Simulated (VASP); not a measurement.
Write the native input for VASP 6.6.1 that does the following.

```yaml
Task: single point
Functional: LDA
Potentials_or_basis: VASP PAW LDA potentials, release 64 (Zn, O)
Cutoff: 600 eV
k_mesh: 8 × 8 × 4
Occupations: gaussian, width 0.01 eV
Spin: no spin polarisation
Dipole_correction: no
Further_INCAR_settings: ALGO = Normal; EDIFF = 1e-06; NBANDS = 26
```

The structure of ZnO lies in POSCAR:

```
ZnO
1.0
    3.1871458557      0.0000000000      0.0000000000
   -1.5935729279      2.7601492766      0.0000000000
    0.0000000000      0.0000000000      5.1524051663
Zn O
2 2
Direct
    0.3333333333      0.6666666667      0.5002826650
    0.6666666667      0.3333333333      0.0002826650
    0.6666666667      0.3333333333      0.3787273350
    0.3333333333      0.6666666667      0.8787273350
```

These files were run (other wordings do the same):

INCAR

```
SYSTEM = ZnO
ALGO = Normal
EDIFF = 1E-6
ENCUT = 600
GGA = CA
GGA_COMPAT = .FALSE.
ISIF = 2
ISMEAR = 0
LASPH = .TRUE.
LCHARG = .FALSE.
LREAL = .FALSE.
LWAVE = .FALSE.
NBANDS = 26
NELM = 120
PREC = Accurate
SIGMA = 0.01
```

KPOINTS

```
k-points
0
G
  8 8 4
  0 0 0
```

Potentials or basis: VASP PAW LDA potentials, release 64 (Zn, O).

The run is started by

```sh
$ cat potpaw_LDA.64/Zn/POTCAR potpaw_LDA.64/O/POTCAR > POTCAR
$ mpirun -np 1 vasp_std > vasp.out
```

It gave:

* Pressure: 0.9 GPa
* Band gap on the k mesh: 0.81 eV

Run time: 42 s on 1 thread of Intel(R) Xeon(R) Processor (Emerald Rapids), with other jobs on the host, peak memory 0.17 GiB.
